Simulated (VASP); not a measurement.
Set up this calculation in VASP 6.6.1, as the native input.

- Task: single point
- Functional: PBE
- Potentials or basis: VASP PAW PBE potentials, release 64 (Ru_pv)
- Cutoff: 500 eV
- k mesh: 14 × 14 × 8
- Occupations: fermi-dirac, width 0.1 eV
- Spin: no spin polarisation
- Dipole correction: no
- Further INCAR settings: ALGO = Normal; EDIFF = 1e-06; NBANDS = 21

The structure of Ru lies in POSCAR:

```
Ru
1.0
    2.7058000000      0.0000000000      0.0000000000
   -1.3529000000      2.3432900000      0.0000000000
    0.0000000000      0.0000000000      4.2819000000
Ru
2
Direct
    0.3333333333      0.6666666667      0.2500000000
    0.6666666667      0.3333333333      0.7500000000
```

One way to write it, as run:

INCAR

```
SYSTEM = Ru
PREC = Accurate
ENCUT = 500
EDIFF = 1E-6
ISMEAR = -1
SIGMA = 0.1
LREAL = .FALSE.
LASPH = .TRUE.
NELM = 120
ALGO = Normal
ISIF = 2
LWAVE = .FALSE.
LCHARG = .FALSE.
GGA = PE
NBANDS = 21
GGA_COMPAT = .FALSE.
```

KPOINTS

```
Automatic mesh
0
G
  14 14 8
  0 0 0
```

Potentials or basis: VASP PAW PBE potentials, release 64 (Ru_pv).

Launch:

```sh
$ cat potpaw_PBE.64/Ru_pv/POTCAR > POTCAR
$ mpirun -np 1 vasp_std > vasp.out
```

It gave:

```
Pressure               : 4.7 GPa
Band gap on the k mesh : zero (bands 14 and 15 overlap by 3.13 eV)
```

Caveat: the cell stands under pressure.

Run time: 23 s on 1 thread of Intel Xeon 8481C (shared host), peak memory 0.17 GiB.
